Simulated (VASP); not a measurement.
Be:

```xyz
2
Lattice="0.0000 2.1900 2.1900 2.1900 0.0000 2.1900 2.1900 2.1900 0.0000" Properties=species:S:1:pos:R:3 pbc="T T T"
Be    0.0000    0.0000    0.0000
Be    1.0950    1.0950    1.0950
```

This isn't the form of Be at room conditions, which is hcp.

| Item | Value |
| --- | --- |
| Program | VASP 6.6.1 |
| Task | relaxation of cell and atoms |
| Functional | PBE |
| Potentials or basis | VASP PAW PBE potentials, release 64 (Be) |
| Cutoff | 600 eV |
| k mesh | 17 × 17 × 17 |
| Occupations | fermi-dirac, width 0.1 eV |
| Spin | no spin polarisation |

At the start: pressure 26.0 GPa; volume 10.50 Å³/atom.

Problem. Where does the relaxation end?

Solution. Over 4 steps the energy falls by 266.4 meV/atom and the volume is 14.68 Å³/atom (+39.8 %); space group Fd-3m (No. 227, to 0.1 Å) before and after.

Step by step:
| step | energy change (eV) | largest force (eV/Å) | pressure (GPa) | volume (Å³) |
| --- | --- | --- | --- | --- |
| 1 | 0.0000 | 0.0000 | 25.99 | 21.01 |
| 2 | -0.4908 | 0.0000 | 5.18 | 26.63 |
| 3 | -0.5305 | 0.0000 | 1.09 | 28.73 |
| 4 | -0.5328 | 0.0000 | 0.08 | 29.37 |

Final structure:
```xyz
2
Lattice="0.0000 2.4487 2.4487 2.4487 0.0000 2.4487 2.4487 2.4487 0.0000" Properties=species:S:1:pos:R:3 pbc="T T T"
Be    2.4487    2.4487    0.0000
Be    1.2244    1.2244    1.2244
```

Caveat: the volume moved by over 15 % at a fixed basis, so the end points are rough.

Time and hardware: the PBE cell relaxation behind this (2 atoms in its input) needed 56 s on one MPI rank of Intel Xeon 8481C. Command: `mpirun -np 1 vasp_std > vasp.out`. The host was shared, so the time is rough.
